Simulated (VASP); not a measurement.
Wanted: the native input for a VASP 6.6.1 run.

```
Task                   : single point
Functional             : PBE
Potentials or basis    : VASP PAW PBE potentials, release 64 (Mg_sv, Zn, O)
Cutoff                 : 600 eV
k mesh                 : 4 × 4 × 4
Occupations            : gaussian, width 0.1 eV
Spin                   : no spin polarisation
Dipole correction      : no
Second run             : valence_matched
Further INCAR settings : ALGO = Normal; EDIFF = 1e-06; NBANDS = 45
```

The structure of MgZn3O4 lies in POSCAR:

```
MgZn3O4
1.0
    4.5982569100      0.0000000000      0.0000000000
    0.0000000000      4.5982569100      0.0000000000
    0.0000000000      0.0000000000      4.5982569100
Mg Zn O
1 3 4
Direct
    0.5000000000      0.5000000000      0.5000000000
    0.5000000000      0.0000000000      0.0000000000
    0.0000000000      0.0000000000      0.5000000000
    0.0000000000      0.5000000000      0.0000000000
    0.2500000000      0.7500000000      0.2500000000
    0.2500000000      0.2500000000      0.7500000000
    0.7500000000      0.7500000000      0.7500000000
    0.7500000000      0.2500000000      0.2500000000
```

One way to write it, as run:

INCAR

```
ALGO = Normal
EDIFF = 1E-6
ENCUT = 600
GGA = PE
GGA_COMPAT = F
ISIF = 2
ISMEAR = 0
LASPH = T
LCHARG = F
LREAL = F
LWAVE = F
NBANDS = 45
NELM = 120
PREC = Accurate
SIGMA = 0.1
```

KPOINTS

```
k-points
0
Gamma
  4 4 4
```

Potentials or basis: VASP PAW PBE potentials, release 64 (Mg_sv, Zn, O).

Command:

```sh
$ cat potpaw_PBE.64/Mg_sv/POTCAR potpaw_PBE.64/Zn/POTCAR potpaw_PBE.64/O/POTCAR > POTCAR
$ mpirun -np 1 vasp_std > vasp.out
```

It gave:

- Pressure: 1.9 GPa
- Band gap on the k mesh: 1.28 eV, direct

Caveat: the cutoff is under 1.25 times the usual one of these potentials, so pressure, stress and relaxed cells hold a basis-set (Pulay) error.

It took 41 s on 1 thread of Intel(R) Xeon(R) 6975P-C (Granite Rapids) (shared host), peak memory 0.25 GiB.
